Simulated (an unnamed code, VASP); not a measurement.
## Two plane-wave programs on NaCl

```
Na Cl
1.0
     0.00000    2.94502    2.71848
     2.94502    0.00000    2.71848
     2.94502    2.94502    0.00000
Na Cl
1 1
Cartesian
  0.0000 0.0000 0.0000
  2.9450 2.9450 2.7185
```

Change from the starting cell: strain +0.040 along x and y, -0.040 along z, atoms carried along.

Alike in both runs: task single point; functional PBEsol; k mesh 8 × 8 × 8; occupations gaussian, width 0.05 eV; no spin polarisation.

```csv
,VASP,unnamed code
version,VASP 6.6.1,unnamed code
potentials or method,"VASP PAW PBE potentials, release 64 (Na_pv, Cl)","scalar-relativistic, plane waves, PAW"
plane-wave cutoff (eV),520,420
valence electrons in the cell,14,16
```

The unnamed code gave:

```
gap on the k mesh at the Fermi level (eV)                     : 4.74
least direct gap on the mesh (eV)                             : 4.74
pressure (GPa)                                                : -1.2
traceless stress, the component that is largest in VASP (GPa) : 1.84
```

Q: Estimate VASP's values.

A: gap on the k mesh at the Fermi level (eV): 4.74; least direct gap on the mesh (eV): 4.74; pressure (GPa): -1.2; traceless stress, the component that is largest in VASP (GPa): 1.88.

VASP's potentials were made for PBE, not for PBEsol. VASP's potentials hold 14 valence electrons a cell and the unnamed code's 16, so a difference there can come from the potentials and not from the codes.

Time and hardware:

|  | VASP | unnamed code |
| --- | --- | --- |
| wall time | not given | 2.3 s |
| run on | 1 core | 1 thread |
| processor | AMD EPYC 9R45 (Zen 5) | not recorded |
| launch command | `mpirun -np 1 vasp_std > vasp.out` | `dft run input.yaml --threads 1 --pin off --max-ram 1228MiB --backend cpu --events-out ev --progress --plain --runs-dir out` |

Each run was timed once on a shared host, so it is rough. A time includes anything else that the run computed. The unnamed code was a development build.
